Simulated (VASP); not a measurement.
GaSb: relaxation of cell and atoms with PBE

Crystal: GaSb.

```
Ga Sb
1.0
     0.00000    3.06860    3.06860
     3.06860    0.00000    3.06860
     3.06860    3.06860    0.00000
Ga Sb
1 1
Direct
  0.00000 0.00000 0.00000
  0.25000 0.25000 0.25000
```

```yaml
Program: VASP 6.6.1
Task: relaxation of cell and atoms
Functional: PBE
Potentials_or_basis: VASP PAW PBE potentials, release 64 (Ga_d, Sb)
Cutoff: 500 eV
k_mesh: 12 × 12 × 12
Occupations: gaussian, width 0.1 eV
Spin: no spin polarisation
Dipole_correction: no
Further_INCAR_settings: ALGO = Normal; EDIFF = 1e-07; IBRION = 2; EDIFFG = -0.002; NSW = 100; ISIF = 3
```

```
Relaxed volume                        : 30.02 Å³/atom
Relaxed cell                          : a = 4.395 Å, b = 4.395 Å, c = 4.395 Å, α = 60.00°, β = 60.00°, γ = 60.00°
Space group after relaxing (to 0.1 Å) : F-43m (No. 216)
Energy gained by relaxing             : 6.5 meV/atom
Ionic steps                           : 12
Pressure after relaxing               : 0.0 GPa
Band gap on the k mesh                : zero (filled and empty bands touch)
```

The path:
| step | energy change (eV) | largest force (eV/Å) | pressure (GPa) | volume (Å³) |
| --- | --- | --- | --- | --- |
| 1 | 0.0000 | 0.0000 | 1.90 | 57.79 |
| 2 | -0.0120 | 0.0000 | -0.46 | 60.70 |
| 3 | -0.0129 | 0.0000 | -0.02 | 60.05 |
| 4 | -0.0129 | 0.0000 | 0.06 | 60.01 |
| 5 | -0.0129 | 0.0000 | 0.03 | 60.01 |
| 6 | -0.0129 | 0.0000 | 0.03 | 60.01 |
| 7 | -0.0129 | 0.0000 | 0.03 | 60.01 |
| 8 | -0.0129 | 0.0000 | 0.03 | 60.01 |
| 9 | -0.0129 | 0.0000 | 0.03 | 60.02 |
| 10 | -0.0129 | 0.0000 | 0.03 | 60.02 |
| 11 | -0.0129 | 0.0000 | 0.02 | 60.03 |
| 12 | -0.0129 | 0.0000 | 0.00 | 60.04 |

Final structure:
```cif
data_structure
_symmetry_space_group_name_H-M 'P 1'
_symmetry_Int_Tables_number 1
_cell_length_a 4.3953
_cell_length_b 4.3953
_cell_length_c 4.3953
_cell_angle_alpha 60.000
_cell_angle_beta 60.000
_cell_angle_gamma 60.000
_cell_volume 60.04
loop_
_atom_site_label
_atom_site_type_symbol
_atom_site_fract_x
_atom_site_fract_y
_atom_site_fract_z
_atom_site_occupancy
Ga1 Ga 0.00000 0.00000 0.00000 1
Sb1 Sb 0.25000 0.25000 0.25000 1
```

Levels at points of the mesh, in eV from the Fermi level:
```csv
k point,band 6,band 7,band 8,band 9,band 10,band 11,band 12,band 13
"(0.00, 0.00, 0.00)",-11.21,-0.35,-0.05,-0.05,-0.05,2.74,2.74,2.74
"(0.50, 0.00, 0.00)",-9.70,-6.19,-1.13,-1.13,0.26,3.70,3.70,6.44
"(0.50, 0.50, 0.00)",-8.94,-6.65,-2.46,-2.46,0.90,1.29,8.33,8.33
```

Run time: 2.9 min on 1 thread of Intel Xeon 8481C, on a shared host, peak memory 0.22 GiB.

Caveat: semilocal functionals underestimate gaps, and a narrow one can read as zero; spin-orbit coupling is left out, which moves the levels of the heavy elements.
